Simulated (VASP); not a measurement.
# MgBP2 (I-42d) in VASP: single point with PBE

Aim: the single point of MgBP2 with PBE.

Program: VASP 6.6.1. These are calculated values, not measurements. Logs are shortened: lines on timing, memory, paths and dates and some standing lists are left out, and cuts for length are marked.

### Step 1. The cell of the first run

Symmetry: I-42d, No. 122, tetragonal system. Conventional cell: a = 5.388 Å, b = 5.388 Å, c = 9.497 Å, α = 90.00°, β = 90.00°, γ = 90.00°. P (site symmetry 2) has 2 B at 2.11 Å and 2 Mg at 2.39 Å within 2.8 Å. Within 2.8 Å of B (site symmetry -4) lie 4 P at 2.11 Å. Mg (site symmetry -4) has 4 P at 2.39 Å within 3.2 Å.

### Step 2. Single point, PBE

Contents of INCAR:

```
PREC     = Accurate       # precision mode
ENCUT    = 600            # plane-wave cutoff, eV
EDIFF    = 1E-6           # SCF threshold, eV
ISMEAR   = -1             # smearing method
SIGMA    = 0.1            # smearing width, eV
LREAL    = F              # projectors in reciprocal space
LASPH    = T              # aspherical terms in the spheres
NELM     = 120            # most SCF steps
ALGO     = Normal         # electronic algorithm
ISIF     = 2              # what is computed and relaxed
LWAVE    = F              # write WAVECAR
LCHARG   = F              # write CHGCAR
GGA      = PE             # functional
NBANDS   = 25             # bands
GGA_COMPAT= F
```

Contents of KPOINTS:

```
Automatic mesh
0
Gamma
  7 7 7
```

Contents of POSCAR:

```
MgBP2
1.0
    0.0000000000      5.3884400000      0.0000000000
    5.3884400000      0.0000000000      0.0000000000
    2.6942200000      2.6942200000     -4.7486830000
P B Mg
4 2 2
Direct
    0.6679000000      0.1250000000      0.2500000000
    0.8750000000      0.9179000000      0.7500000000
    0.0821000000      0.6250000000      0.2500000000
    0.3750000000      0.3321000000      0.7500000000
    0.0000000000      0.0000000000      0.0000000000
    0.7500000000      0.2500000000      0.5000000000
    0.2500000000      0.7500000000      0.5000000000
    0.5000000000      0.5000000000      0.0000000000
```

Potentials or basis: VASP PAW PBE potentials, release 64 (P, B, Mg).

Run with:

```bash
cat potpaw_PBE.64/P/POTCAR potpaw_PBE.64/B/POTCAR potpaw_PBE.64/Mg/POTCAR > POTCAR
mpirun -np 1 vasp_std > vasp.out
```

OUTCAR:

```text
PREC = Accurate
   ENCUT = 600
   EDIFF = 1E-6
   ISMEAR = -1
   LREAL = F
   LASPH = T
   NELM = 120
   ISIF = 2
   GGA = PE

 ion  position               nearest neighbor table
   1  0.668  0.125  0.250-   5 2.11   6 2.11   7 2.39   8 2.39
   2  0.875  0.918  0.750-   5 2.11   6 2.11   7 2.39   8 2.39
   3  0.082  0.625  0.250-   5 2.11   6 2.11   7 2.39   8 2.39
   4  0.375  0.332  0.750-   5 2.11   6 2.11   7 2.39   8 2.39
   5  0.000  0.000  0.000-   1 2.11   2 2.11   3 2.11   4 2.11
   6  0.750  0.250  0.500-   1 2.11   2 2.11   3 2.11   4 2.11
   7  0.250  0.750  0.500-   1 2.39   2 2.39   3 2.39   4 2.39   8 3.59   8 3.59   8 3.59   8 3.59

   8  0.500  0.500  0.000-   1 2.39   2 2.39   3 2.39   4 2.39   7 3.59   7 3.59   7 3.59   7 3.59

  LATTYP: Found a body centered tetragonal cell.
 ALAT       =     5.3884400000
 C/A-ratio  =     1.7625446326

  Lattice vectors:

 A1 = (  -2.6942200000,   2.6942200000,   4.7486830000)
 A2 = (   2.6942200000,  -2.6942200000,   4.7486830000)
 A3 = (   2.6942200000,   2.6942200000,  -4.7486830000)

Analysis of symmetry for initial positions (statically):
=====================================================================
 Subroutine PRICEL returns:
 Original cell was already a primitive cell.

 Routine SETGRP: Setting up the symmetry group for a
 body centered tetragonal supercell.

 Subroutine GETGRP returns: Found  8 space group operations
 (whereof  4 operations were pure point group operations)
 out of a pool of 16 trial point group operations.

The static configuration has the point symmetry S_4 .
 The point group associated with its full space group is D_2d.

Analysis of symmetry for dynamics (positions and initial velocities):
=====================================================================
 Subroutine PRICEL returns:
 Original cell was already a primitive cell.

 Routine SETGRP: Setting up the symmetry group for a
 body centered tetragonal supercell.

 Subroutine GETGRP returns: Found  8 space group operations
 (whereof  4 operations were pure point group operations)
 out of a pool of 16 trial point group operations.

The dynamic configuration has the point symmetry S_4 .
 The point group associated with its full space group is D_2d.

 Subroutine INISYM returns: Found  8 space group operations
 (whereof  4 operations are pure point group operations),
[... 111 lines left out ...]
   NSW    =      0    number of steps for IOM
   IBRION =     -1    ionic relax: 0-MD 1-quasi-New 2-CG
   NFREE  =      0    steps in history (QN), initial steepest desc. (CG)
   ISIF   =      2    stress and relaxation
   ISYM   =      2    0-nonsym 1-usesym 2-fastsym
   POTIM  = 0.5000    time-step for ionic-motion
   TEBEG  =    0.0;   TEEND  =   0.0 temperature during run
   PSTRESS=    0.0 pullay stress
   NELECT =      30.0000    total number of electrons
   NUPDOWN=      -1.0000    fix difference up-down
   EMIN   =  10.00;   EMAX   =-10.00  energy-range for DOS
   EFERMI =   0.00;   METHOD = LEGACY
   ISMEAR =    -1;   SIGMA  =   0.10  broadening in eV -4-tet -1-fermi 0-gaus
   EFERMI_NEDOS =   21; number of points for ismear=-14 and -15
   IALGO  =     38    algorithm
   IMIX   =      4    mixing-type and parameters
     AMIX     =   0.40;   BMIX     =  1.00
     AMIX_MAG =   1.60;   BMIX_MAG =  1.00
  volume/ion in A,a.u.               =      17.23       116.31
  Fermi-wavevector in a.u.,A,eV,Ry     =   0.984651  1.860720 13.191349  0.969537
  Thomas-Fermi vector in A             =   2.115899
   LORBIT       =      0    0 simple, 1 ext, 2 COOP (PROOUT), +10 PAW based schemes
   GGA     = PE    functional components
   LHFCALC =     F    Hartree Fock is set to
   AEXX    =    0.0000 exact exchange contribution
   IVDW    =     0    specifies the selected vdW correction
   LEPSILON=     F    determine dielectric tensor
   LRPA    =     F    only Hartree local field effects (RPA)
 non-spin polarized calculation
  energy-cutoff  :      600.00
  volume of cell :      137.88
 maximum number of plane-waves:      4617
 NGX is ok and might be reduce to    48

 number of electron      30.0000000 magnetization

 Free energy of the ion-electron system (eV)
  ---------------------------------------------------
  ext. energy  EPLUGINS =         0.00000000
  ---------------------------------------------------
  free energy    TOTEN  =       -37.64197474 eV

  energy without entropy =      -37.48393331  energy(sigma->0) =      -37.56295402

 E-fermi :   3.8214     XC(G=0):  -9.4905

 val. band max:        3.8203458365   @ k =  -0.4286   0.4286   0.0000
 cond. band min:       3.8405579639   @ k =  -0.1429   0.0000   0.2857
 fundamental gap:      0.0202121274
 Fermi energy:         3.8213804161

 k-point     1 :       0.0000    0.0000    0.0000
  band No.  band energies     occupation
      1      -8.3487      2.00000
      2      -5.3212      2.00000
      3      -5.3212      2.00000
      4      -5.0073      2.00000
      5      -3.2662      2.00000
      6      -0.8580      2.00000
[... 661 lines left out ...]
     24       9.7511      0.00000
     25      10.6220      0.00000

 [... further k-points ...]

------------------------ aborting loop because EDIFF is reached ----------------------------------------

  FORCE on cell =-STRESS in cart. coord.  units (eV):
  Direction    XX          YY          ZZ          XY          YZ          ZX
  --------------------------------------------------------------------------------------
  -------------------------------------------------------------------------------------
  Total        0.5240376      0.5240376     -1.4209676      0.0000000      0.0000000      0.0000000
  in kB        6.0893897      6.0893897    -16.5118402      0.0000000      0.0000000      0.0000000
  external PRESSURE =      -1.4443536 kB  Pullay stress =       0.0000000 kB

 VOLUME and BASIS-vectors are now :
 -----------------------------------------------------------------------------
  energy-cutoff  :      600.00
  volume of cell :      137.88
      direct lattice vectors                 reciprocal lattice vectors
     0.000000000  5.388440000  0.000000000     0.000000000  0.185582469  0.105292352
     5.388440000  0.000000000  0.000000000     0.185582469  0.000000000  0.105292352
     2.694220000  2.694220000 -4.748683000     0.000000000  0.000000000 -0.210584703

 POSITION                                       TOTAL-FORCE (eV/Angst)
 -----------------------------------------------------------------------------------
      1.34711      4.27249     -1.18717        -0.000000      2.680986      0.000000
      6.96671      6.73555     -3.56151         2.680986      0.000000      0.000000
      4.04133      1.11595     -1.18717        -0.000000     -2.680986     -0.000000
      3.81017      4.04133     -3.56151        -2.680986      0.000000     -0.000000
      0.00000      0.00000      0.00000        -0.000000     -0.000000     -0.000000
      2.69422      5.38844     -2.37434         0.000000      0.000000     -0.000000
      5.38844      2.69422     -2.37434         0.000000     -0.000000     -0.000000
      2.69422      2.69422      0.00000        -0.000000      0.000000     -0.000000
 -----------------------------------------------------------------------------------
    total drift:                                0.000001      0.000001     -0.000001

  FREE ENERGIE OF THE ION-ELECTRON SYSTEM (eV)
  ---------------------------------------------------
  free  energy   TOTEN  =       -37.6419747350 eV

  energy  without entropy=      -37.4839333060  energy(sigma->0) =      -37.56295402
```

OSZICAR:

```text
N       E                     dE             d eps       ncg     rms          rms(c)
DAV:   1     0.938893621602E+02    0.93889E+02   -0.12946E+04  2000   0.113E+03
DAV:   2    -0.307535627242E+02   -0.12464E+03   -0.11752E+03  2567   0.166E+02
DAV:   3    -0.384396273591E+02   -0.76861E+01   -0.75853E+01  2692   0.404E+01
DAV:   4    -0.385536517693E+02   -0.11402E+00   -0.11379E+00  2471   0.575E+00
DAV:   5    -0.385558919958E+02   -0.22402E-02   -0.22389E-02  2702   0.798E-01    0.837E+00
DAV:   6    -0.377737561366E+02    0.78214E+00   -0.10149E+00  2421   0.461E+00    0.500E+00
DAV:   7    -0.376401950998E+02    0.13356E+00   -0.48680E-01  2613   0.292E+00    0.197E+00
DAV:   8    -0.376410977464E+02   -0.90265E-03   -0.41760E-02  2403   0.107E+00    0.310E-01
DAV:   9    -0.376416113446E+02   -0.51360E-03   -0.65394E-03  2462   0.426E-01    0.166E-01
DAV:  10    -0.376419685159E+02   -0.35717E-03   -0.18780E-03  2502   0.192E-01    0.779E-02
DAV:  11    -0.376419491786E+02    0.19337E-04   -0.79666E-05  2464   0.438E-02    0.474E-02
DAV:  12    -0.376419744793E+02   -0.25301E-04   -0.62176E-05  2407   0.378E-02    0.124E-02
DAV:  13    -0.376419747350E+02   -0.25573E-06   -0.19742E-06  2208   0.722E-03
   1 F= -.37641975E+02 E0= -.37562954E+02  d E =-.158041E+00
```

Wall time 3.1 min (1 thread of Intel Xeon 8481C, shared host); peak memory 0.41 GiB.

Results:

| Item | Value |
| --- | --- |
| Free energy | -37.6420 eV |
| Pressure | -0.1 GPa |
| Largest force | 2.681 eV/Å |
| Band gap on the k mesh | zero (bands 15 and 16 overlap by 0.91 eV) |

Forces on the atoms (eV/Å):
```
P    0.000  2.681  0.000
P    2.681  0.000  0.000
P    0.000 -2.681  0.000
P   -2.681  0.000  0.000
B    0.000  0.000  0.000
B    0.000  0.000  0.000
Mg   0.000  0.000  0.000
Mg   0.000  0.000  0.000
```

Stress tensor (GPa, compression positive):
```
 0.61  0.00  0.00
 0.00  0.61  0.00
 0.00  0.00 -1.65
```

Levels at points of the mesh, in eV from the Fermi level:
| k point | band 12 | band 13 | band 14 | band 15 | band 16 | band 17 | band 18 | band 19 |
| --- | --- | --- | --- | --- | --- | --- | --- | --- |
| (0.00, 0.00, 0.00) | -1.73 | -1.73 | 0.55 | 0.55 | 0.91 | 1.82 | 2.92 | 4.22 |

Caveat: forces of over 1 eV/Å act on the atoms, so gaps and moduli don't describe the material at rest.

The gap in the log of VASP goes by the Fermi energy; the results here count the filled bands.